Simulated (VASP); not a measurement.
Here is a VASP 6.6.1 calculation.

INCAR

```
SYSTEM = BaHfO3
  PREC = Accurate
  ENCUT = 600
  EDIFF = 1E-6
  ISMEAR = 0
  SIGMA = 0.02
  LREAL = .FALSE.
  LASPH = .TRUE.
  NELM = 120
  ALGO = Normal
  ISIF = 2
  LWAVE = .FALSE.
  LCHARG = .FALSE.
  GGA = PS
  NBANDS = 27
  GGA_COMPAT = .FALSE.
```

The input KPOINTS:

```
Automatic mesh
0
G
  6 6 6
  0 0 0
```

Contents of POSCAR:

```
BaHfO3
1.0
    3.9701864740      0.0000000000      0.0000000000
    0.0000000000      3.9701864740      0.0000000000
    0.0000000000      0.0000000000      4.2618087058
Ba O Hf
1 3 1
Direct
    0.0000000000      0.0000000000      0.0000000000
    0.5000000000      0.5000000000      0.0000000000
    0.0000000000      0.5000000000      0.5000000000
    0.5000000000      0.0000000000      0.5000000000
    0.5000000000      0.5000000000      0.5000000000
```

Potentials or basis: VASP PAW PBE potentials, release 64 (Ba_sv, O, Hf_pv).

Launch:

```console
$ cat potpaw_PBE.64/Ba_sv/POTCAR potpaw_PBE.64/O/POTCAR potpaw_PBE.64/Hf_pv/POTCAR > POTCAR
$ mpirun -np 1 vasp_std > vasp.out
```

Q: What does it give for the pressure?

A: 14.7 GPa.

Q: Estimate the band gap on the k mesh.

A: 3.38 eV (least direct gap 3.51 eV).

Stress tensor (GPa, compression positive):
```
22.29  0.00  0.00
 0.00 22.29  0.00
 0.00  0.00 -0.43
```

Caveat: the stress differs along the axes, from -0 to 22 GPa; the PAW data sets were made with another functional, which shifts forces and pressure a little; spin-orbit coupling is left out, which moves the levels of the heavy elements. A k mesh can miss the band edges.

The PBEsol single point behind this (5 atoms in its input) took 89 s on one MPI rank of Intel Xeon (Emerald Rapids). The host was shared with other jobs, which can slow a run.
